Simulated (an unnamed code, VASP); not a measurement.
**Two plane-wave programs on PbS**

INCAR

```
SYSTEM = PbS
PREC = Accurate
ENCUT = 500
EDIFF = 1E-6
ISMEAR = 0
SIGMA = 0.01
LREAL = .False.
LASPH = .True.
NELM = 120
ALGO = Normal
ISIF = 2
LWAVE = .False.
LCHARG = .False.
GGA = PE
NBANDS = 17
GGA_COMPAT = .False.
```

File KPOINTS:

```
regular mesh
0
Gamma
  6 6 6
  0 0 0
```

Contents of POSCAR:

```
PbS
1.0
    0.0000000000      2.9735995814      2.9735995814
    2.9735995814      0.0000000000      2.9735995814
    2.9735995814      2.9735995814      0.0000000000
Pb S
1 1
Direct
    0.0000000000      0.0000000000      0.0000000000
    0.5000000000      0.5000000000      0.5000000000
```

Input for the unnamed code:

```yaml
crystal:
  lattice:
    - [0.0, 2.9735995814, 2.9735995814]
    - [2.9735995814, 0.0, 2.9735995814]
    - [2.9735995814, 2.9735995814, 0.0]
  atoms:
    - { symbol: Pb, position: [0.0, 0.0, 0.0] }
    - { symbol: S, position: [0.5, 0.5, 0.5] }
kpoints:
  mp_grid: { grid: [6, 6, 6] }
hamiltonian:
  xc: pbe
scf:
  occupations: { method: fixed }
  n_extra_bands: 4
output:
  forces: true
  stress: true
  eigenvalues: true
```

Alike in both runs: task single point; functional PBE; k mesh 6 × 6 × 6; no spin polarisation.

|  | VASP | unnamed code |
| --- | --- | --- |
| version | VASP 6.6.1 | unnamed code |
| potentials or method | VASP PAW PBE potentials, release 64 (Pb_d, S) | plane waves, PAW |
| plane-wave cutoff (eV) | 500 | 420 |
| occupations | gaussian, width 0.01 eV | fixed |
| valence electrons in the cell | 20 | 20 |

The unnamed code gave:

| Item | Value |
| --- | --- |
| gap on the k mesh at the Fermi level (eV) | 0.39 |
| pressure (GPa) | 1.7 |

Question: What did VASP give for the same quantities?

Answer: gap on the k mesh at the Fermi level (eV): 0.39; pressure (GPa): 1.6.

Neither program's run includes spin-orbit coupling.

Time and hardware:

|  | unnamed code | VASP |
| --- | --- | --- |
| wall time | 2.2 s | not given |
| run on | 2 threads | 1 core |
| processor | Intel Xeon at 2.5 GHz (Skylake/Cascade Lake) | Intel Xeon 8259CL |
| launch command | `dft run input.yaml --threads 2 --pin off --max-ram 3686MiB --backend cpu --events-out ev --progress --plain --runs-dir out` | `mpirun -np 1 vasp_std > vasp.out` |

Each run was timed once on a shared host, so it is rough. A run may also have computed things that aren't shown. The unnamed code was a development build.
